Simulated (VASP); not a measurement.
**SiGe: single point with PBE+D3(BJ)**

System: SiGe, a slab with vacuum.

```
Si Ge
1.0
     3.92056    0.00000    0.00000
    -1.96028    3.39531    0.00000
     0.00000    0.00000   18.67644
Si Ge
2 2
Cartesian
  0.0000 2.2635 5.0882
  -1.9603 3.3953 9.4464
  1.9603 1.1318 4.5000
  0.0000 2.2635 8.8582
```

```json
{
 "Program": "VASP 6.6.1",
 "Task": "single point",
 "Functional": "PBE",
 "Dispersion": "D3(BJ)",
 "Potentials or basis": "VASP PAW PBE potentials, release 64 (Si, Ge_d)",
 "Cutoff": "410 eV",
 "k mesh": "9 × 9 × 1",
 "Occupations": "gaussian, width 0.1 eV",
 "Spin": "no spin polarisation",
 "Dipole correction": "yes",
 "Further INCAR settings": "ALGO = Normal; EDIFF = 1e-06; NBANDS = 26; NELMDL = -8"
}
```

| Quantity | Value |
| --- | --- |
| Largest force | 0.313 eV/Å |
| Band gap on the k mesh | 0.02 eV |
| Dispersion energy per atom | -0.226 eV |

Forces on the atoms (eV/Å):
```
Si   0.000  0.000  0.313
Si   0.000  0.000 -0.026
Ge   0.000  0.000  0.018
Ge   0.000  0.000 -0.305
```

Levels at points of the mesh, in eV from the valence-band top:
```
           k point  band 16  band 17  band 18  band 19  band 20  band 21
(0.00, 0.00, 0.00)    -0.81    -0.75    -0.75     1.26     1.33     2.08
```

Run time: 86 s on 1 thread of Intel(R) Xeon(R) Platinum 8488C (Sapphire Rapids), on a shared host, peak memory 0.32 GiB.
